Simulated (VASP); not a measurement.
# SnSe (Pnma) in VASP: notebook

SnSe is run at these levels: PBEsol; tasks: single point.

Program: VASP 6.6.1. These are calculated values, not measurements. Logs are shortened: lines on timing, memory, paths and dates and some standing lists are left out, and cuts for length are marked.

**The experiment to reproduce.**

From “Linear dichroism of the optical properties of SnS and SnSe van der Waals crystals”, 2024, arxiv:2409.17412, for a bulk crystal of SnSe: band gap 0.89 eV (indirect) at 300 K; band gap 0.99 eV (indirect) at 20 K.

The results are compared with them further down.

## (1) The cell of the first run

It takes space group Pnma (No. 62, orthorhombic). Conventional cell: a = 11.480 Å, b = 4.157 Å, c = 4.358 Å, α = 90.00°, β = 90.00°, γ = 90.00°. Sn (site symmetry m) has 6 Se at 2.75 to 3.45 Å and 2 Sn at 3.52 Å within 3.6 Å. Se (site symmetry m) has 6 Sn at 2.75 to 3.45 Å within 3.6 Å.

## (2) Single point, PBEsol

INCAR reads:

```
PREC = Accurate
ENCUT = 500
EDIFF = 1E-6
ISMEAR = 0
SIGMA = 0.01
LREAL = F
LASPH = T
NELM = 120
ALGO = Normal
ISIF = 2
LWAVE = F
LCHARG = F
GGA = PS
NBANDS = 50
GGA_COMPAT = F
```

KPOINTS reads:

```
regular mesh
0
Gamma
  2 6 6
```

POSCAR reads:

```
SnSe
1.0
   11.4801729176      0.0000000000      0.0000000000
    0.0000000000      4.1566518144      0.0000000000
    0.0000000000      0.0000000000      4.3578294346
Sn Se
4 4
Direct
    0.1188583235      0.2500000000      0.0928258848
    0.3811416765      0.7500000000      0.5928258848
    0.6188583235      0.2500000000      0.4071741152
    0.8811416765      0.7500000000      0.9071741152
    0.3569456811      0.2500000000      0.0207830759
    0.1430543189      0.7500000000      0.5207830759
    0.6430543189      0.7500000000      0.9792169241
    0.8569456811      0.2500000000      0.4792169241
```

Potentials or basis: VASP PAW PBE potentials, release 64 (Sn_d, Se).

On the command line:

```console
cat potpaw_PBE.64/Sn_d/POTCAR potpaw_PBE.64/Se/POTCAR > POTCAR
mpirun -np 1 vasp_std > vasp.out
```

OUTCAR:

```text
PREC = Accurate
   ENCUT = 500
   EDIFF = 1E-6
   ISMEAR = 0
   LREAL = F
   LASPH = T
   NELM = 120
   ISIF = 2
   GGA = PS

 ion  position               nearest neighbor table
   1  0.119  0.250  0.093-   5 2.75   6 2.81   6 2.81   6 3.26   6 3.26   4 3.52   4 3.52
   2  0.381  0.750  0.593-   6 2.75   5 2.81   5 2.81   5 3.26   5 3.26   3 3.52   3 3.52
   3  0.619  0.250  0.407-   8 2.75   7 2.81   7 2.81   7 3.26   7 3.26   2 3.52   2 3.52
   4  0.881  0.750  0.907-   7 2.75   8 2.81   8 2.81   8 3.26   8 3.26   1 3.52   1 3.52
   5  0.357  0.250  0.021-   1 2.75   2 2.81   2 2.81   2 3.26   2 3.26
   6  0.143  0.750  0.521-   2 2.75   1 2.81   1 2.81   1 3.26   1 3.26
   7  0.643  0.750  0.979-   4 2.75   3 2.81   3 2.81   3 3.26   3 3.26
   8  0.857  0.250  0.479-   3 2.75   4 2.81   4 2.81   4 3.26   4 3.26

  LATTYP: Found a simple orthorhombic cell.
 ALAT       =     4.1566518144
 B/A-ratio  =     1.0483989589
 C/A-ratio  =     2.7618798567

  Lattice vectors:

 A1 = (   0.0000000000,   4.1566518144,   0.0000000000)
 A2 = (   0.0000000000,   0.0000000000,   4.3578294346)
 A3 = (  11.4801729176,   0.0000000000,   0.0000000000)

Analysis of symmetry for initial positions (statically):
=====================================================================
 Subroutine PRICEL returns:
 Original cell was already a primitive cell.

 Routine SETGRP: Setting up the symmetry group for a
 simple orthorhombic supercell.

 Subroutine GETGRP returns: Found  8 space group operations
 (whereof  2 operations were pure point group operations)
 out of a pool of  8 trial point group operations.

The static configuration has the point symmetry S_2 .
 The point group associated with its full space group is D_2h.

Analysis of symmetry for dynamics (positions and initial velocities):
=====================================================================
 Subroutine PRICEL returns:
 Original cell was already a primitive cell.

 Routine SETGRP: Setting up the symmetry group for a
 simple orthorhombic supercell.

 Subroutine GETGRP returns: Found  8 space group operations
 (whereof  2 operations were pure point group operations)
 out of a pool of  8 trial point group operations.

The dynamic configuration has the point symmetry S_2 .
 The point group associated with its full space group is D_2h.

 Subroutine INISYM returns: Found  8 space group operations
 (whereof  2 operations are pure point group operations),
 and found     1 'primitive' translations

----------------------------------------------------------------------------------------

                                     Primitive cell

  volume of cell :     207.9516

  direct lattice vectors                    reciprocal lattice vectors
    11.480172918  0.000000000  0.000000000     0.087106702  0.000000000  0.000000000
     0.000000000  4.156651814  0.000000000     0.000000000  0.240578245  0.000000000
     0.000000000  0.000000000  4.357829435     0.000000000  0.000000000  0.229472038

  length of vectors
    11.480172918  4.156651814  4.357829435     0.087106702  0.240578245  0.229472038

  position of ions in fractional coordinates (direct lattice)
     0.118858323  0.250000000  0.092825885
     0.381141677  0.750000000  0.592825885
     0.618858323  0.250000000  0.407174115
     0.881141677  0.750000000  0.907174115
     0.356945681  0.250000000  0.020783076
     0.143054319  0.750000000  0.520783076
     0.643054319  0.750000000  0.979216924
     0.856945681  0.250000000  0.479216924

  ion indices of the primitive-cell ions
   primitive index   ion index
                 1           1
                 2           2
                 3           3
                 4           4
                 5           5
                 6           6
                 7           7
                 8           8

----------------------------------------------------------------------------------------

 KPOINTS: regular mesh

Automatic generation of k-mesh.
 Grid dimensions read from file:
 generate k-points for:    2    6    6

 Generating k-lattice:

  Cartesian coordinates                     Fractional coordinates (reciprocal lattice)
     0.043553351  0.000000000  0.000000000     0.500000000  0.000000000  0.000000000
     0.000000000  0.040096374  0.000000000     0.000000000  0.166666667  0.000000000
     0.000000000  0.000000000  0.038245340     0.000000000  0.000000000  0.166666667

  Length of vectors
     0.043553351  0.040096374  0.038245340

  Shift w.r.t. Gamma in fractional coordinates (k-lattice)
     0.000000000  0.000000000  0.000000000

 Subroutine IBZKPT returns following result:
 ===========================================

 Found     32 irreducible k-points:

 Following reciprocal coordinates:
            Coordinates               Weight
  0.000000  0.000000  0.000000      1.000000
  0.500000  0.000000  0.000000      1.000000
  0.000000  0.166667  0.000000      2.000000
  0.500000  0.166667  0.000000      2.000000
  0.000000  0.333333  0.000000      2.000000
  0.500000  0.333333  0.000000      2.000000
[... 16 lines left out ...]
  0.000000  0.500000  0.333333      2.000000
  0.500000  0.500000  0.333333      2.000000
 [... further k-points ...]
   k-points           NKPTS =     32   k-points in BZ     NKDIM =     32   number of bands    NBANDS=     50
   number of dos      NEDOS =    301   number of ions     NIONS =      8
   total plane-waves  NPLWV =  80640
   dimension x,y,z NGX =    84 NGY =   30 NGZ =   32
   dimension x,y,z NGXF=   168 NGYF=   60 NGZF=   64
   ions per type =               4   4
   NGX,Y,Z   is equivalent  to a cutoff of  12.16, 12.00, 12.21 a.u.
   NGXF,Y,Z  is equivalent  to a cutoff of  24.33, 24.00, 24.42 a.u.
 SYSTEM =  unknown system
   PREC   = accura    normal or accurate (medium, high low for compatibility)
   ISTART =      0    job   : 0-new  1-cont  2-samecut
   ICHARG =      2    charge: 1-file 2-atom 10-const
   ISPIN  =      1    spin polarized calculation?
   LNONCOLLINEAR =      F non collinear calculations
   LSORBIT =      F    spin-orbit coupling
   LASPH  =      T    aspherical Exc in radial PAW
   ENCUT  =  500.0 eV  36.75 Ry    6.06 a.u.  20.93  7.58  7.95*2*pi/ulx,y,z
   NELM   =    120;   NELMIN=  2; NELMDL= -5     # of ELM steps
   EDIFF  = 0.1E-05   stopping-criterion for ELM
   LREAL  =      F    real-space projection
   EDIFFG = 0.1E-04   stopping-criterion for IOM
   NSW    =      0    number of steps for IOM
   IBRION =     -1    ionic relax: 0-MD 1-quasi-New 2-CG
   NFREE  =      0    steps in history (QN), initial steepest desc. (CG)
   ISIF   =      2    stress and relaxation
   ISYM   =      2    0-nonsym 1-usesym 2-fastsym
   POTIM  = 0.5000    time-step for ionic-motion
   TEBEG  =    0.0;   TEEND  =   0.0 temperature during run
   PSTRESS=    0.0 pullay stress
   NELECT =      80.0000    total number of electrons
   NUPDOWN=      -1.0000    fix difference up-down
   EMIN   =  10.00;   EMAX   =-10.00  energy-range for DOS
   EFERMI =   0.00;   METHOD = LEGACY
   ISMEAR =     0;   SIGMA  =   0.01  broadening in eV -4-tet -1-fermi 0-gaus
   EFERMI_NEDOS =   21; number of points for ismear=-14 and -15
   IALGO  =     38    algorithm
   IMIX   =      4    mixing-type and parameters
     AMIX     =   0.40;   BMIX     =  1.00
     AMIX_MAG =   1.60;   BMIX_MAG =  1.00
  volume/ion in A,a.u.               =      25.99       175.42
  Fermi-wavevector in a.u.,A,eV,Ry     =   1.190650  2.250002 19.288259  1.417647
  Thomas-Fermi vector in A             =   2.326730
   LORBIT       =      0    0 simple, 1 ext, 2 COOP (PROOUT), +10 PAW based schemes
   GGA     = PS    functional components
   LHFCALC =     F    Hartree Fock is set to
   AEXX    =    0.0000 exact exchange contribution
   IVDW    =     0    specifies the selected vdW correction
   LEPSILON=     F    determine dielectric tensor
   LRPA    =     F    only Hartree local field effects (RPA)
 non-spin polarized calculation
 Gauss-broadening in eV      SIGMA  =   0.01
  energy-cutoff  :      500.00
  volume of cell :      207.95
 maximum number of plane-waves:      5336
 NGX is ok and might be reduce to    84

 number of electron      79.9999975 magnetization

 Free energy of the ion-electron system (eV)
  ---------------------------------------------------
  ext. energy  EPLUGINS =         0.00000000
  ---------------------------------------------------
  free energy    TOTEN  =       -35.89167607 eV

  energy without entropy =      -35.89167607  energy(sigma->0) =      -35.89167607

 E-fermi :   5.7118     XC(G=0): -10.0059

 val. band max:        5.6509693966   @ k =   0.0000   0.0000   0.3333
 cond. band min:       6.0632980241   @ k =   0.0000   0.3333   0.0000
 fundamental gap:      0.4123286275
 Fermi energy:         5.7118143392

 k-point     1 :       0.0000    0.0000    0.0000
  band No.  band energies     occupation
      1     -15.6526      2.00000
      2     -15.6361      2.00000
      3     -15.6351      2.00000
      4     -15.6304      2.00000
      5     -15.6303      2.00000
      6     -15.6264      2.00000
[... 42 lines left out ...]
     49      10.2357      0.00000
     50      10.4047      0.00000

 k-point     2 :       0.5000    0.0000    0.0000
  band No.  band energies     occupation
      1     -15.6460      2.00000
      2     -15.6460      2.00000
      3     -15.6331      2.00000
      4     -15.6331      2.00000
      5     -15.6290      2.00000
      6     -15.6290      2.00000
[... 42 lines left out ...]
     49      10.5652      0.00000
     50      10.5654      0.00000

 k-point     3 :       0.0000    0.1667    0.0000
  band No.  band energies     occupation
      1     -15.6457      2.00000
      2     -15.6342      2.00000
      3     -15.6328      2.00000
      4     -15.6315      2.00000
      5     -15.6297      2.00000
      6     -15.6277      2.00000
[... 42 lines left out ...]
     49      10.0587      0.00000
     50      10.4157      0.00000

 k-point     4 :       0.5000    0.1667    0.0000
  band No.  band energies     occupation
      1     -15.6409      2.00000
      2     -15.6409      2.00000
      3     -15.6314      2.00000
      4     -15.6314      2.00000
      5     -15.6304      2.00000
      6     -15.6304      2.00000
[... 999 lines left out ...]
 k-point    23 :       0.0000    0.5000    0.3333
  band No.  band energies     occupation
      1     -15.6543      2.00000
      2     -15.6543      2.00000
      3     -15.6471      2.00000
      4     -15.6471      2.00000
      5     -15.6225      2.00000
      6     -15.6225      2.00000
[... 42 lines left out ...]
     49      10.4273      0.00000
     50      10.4273      0.00000

 k-point    24 :       0.5000    0.5000    0.3333
  band No.  band energies     occupation
      1     -15.6507      2.00000
      2     -15.6507      2.00000
      3     -15.6507      2.00000
      4     -15.6507      2.00000
      5     -15.6214      2.00000
      6     -15.6214      2.00000
[... 42 lines left out ...]
     49      11.3635      0.00000
     50      11.3635      0.00000

 [... further k-points ...]

------------------------ aborting loop because EDIFF is reached ----------------------------------------

  FORCE on cell =-STRESS in cart. coord.  units (eV):
  Direction    XX          YY          ZZ          XY          YZ          ZX
  --------------------------------------------------------------------------------------
  -------------------------------------------------------------------------------------
  Total        0.1088423      0.0770265      0.0736752      0.0000000     -0.0000000      0.0000000
  in kB        0.8385832      0.5934559      0.5676353      0.0000000     -0.0000000      0.0000000
  external PRESSURE =       0.6665581 kB  Pullay stress =       0.0000000 kB

 VOLUME and BASIS-vectors are now :
 -----------------------------------------------------------------------------
  energy-cutoff  :      500.00
  volume of cell :      207.95
      direct lattice vectors                 reciprocal lattice vectors
    11.480172918  0.000000000  0.000000000     0.087106702  0.000000000  0.000000000
     0.000000000  4.156651814  0.000000000     0.000000000  0.240578245  0.000000000
     0.000000000  0.000000000  4.357829435     0.000000000  0.000000000  0.229472038

 POSITION                                       TOTAL-FORCE (eV/Angst)
 -----------------------------------------------------------------------------------
      1.36451      1.03916      0.40452        -0.015983      0.000000     -0.011535
      4.37557      3.11749      2.58343         0.015983      0.000000     -0.011535
      7.10460      1.03916      1.77440        -0.015983     -0.000000      0.011535
     10.11566      3.11749      3.95331         0.015983      0.000000      0.011535
      4.09780      1.03916      0.09057         0.010193      0.000000      0.011089
      1.64229      3.11749      2.26948        -0.010193     -0.000000      0.011089
      7.38237      3.11749      4.26726        -0.010193      0.000000     -0.011089
      9.83788      1.03916      2.08835         0.010193      0.000000     -0.011089
 -----------------------------------------------------------------------------------
    total drift:                                0.000000      0.000000      0.000000

  FREE ENERGIE OF THE ION-ELECTRON SYSTEM (eV)
  ---------------------------------------------------
  free  energy   TOTEN  =       -35.8916760680 eV

  energy  without entropy=      -35.8916760680  energy(sigma->0) =      -35.89167607
```

Wall time 5.9 min (1 thread of Oxide Virtual Turin-like, shared host); peak memory 0.36 GiB.

What came out:

- Free energy: -35.8917 eV
- Pressure: 0.1 GPa
- Largest force: 0.020 eV/Å
- Band gap on the k mesh: 0.41 eV (least direct gap 0.52 eV)

Forces on the atoms (eV/Å):
```
Sn  -0.016  0.000 -0.012
Sn   0.016  0.000 -0.012
Sn  -0.016  0.000  0.012
Sn   0.016  0.000  0.012
Se   0.010  0.000  0.011
Se  -0.010  0.000  0.011
Se  -0.010  0.000 -0.011
Se   0.010  0.000 -0.011
```

Caveat: semilocal functionals underestimate gaps, and a narrow one can read as zero; the PAW data sets were made with another functional, which shifts forces and pressure a little; spin-orbit coupling is left out, which moves the levels of the heavy elements.

[end of part 1 of 2]
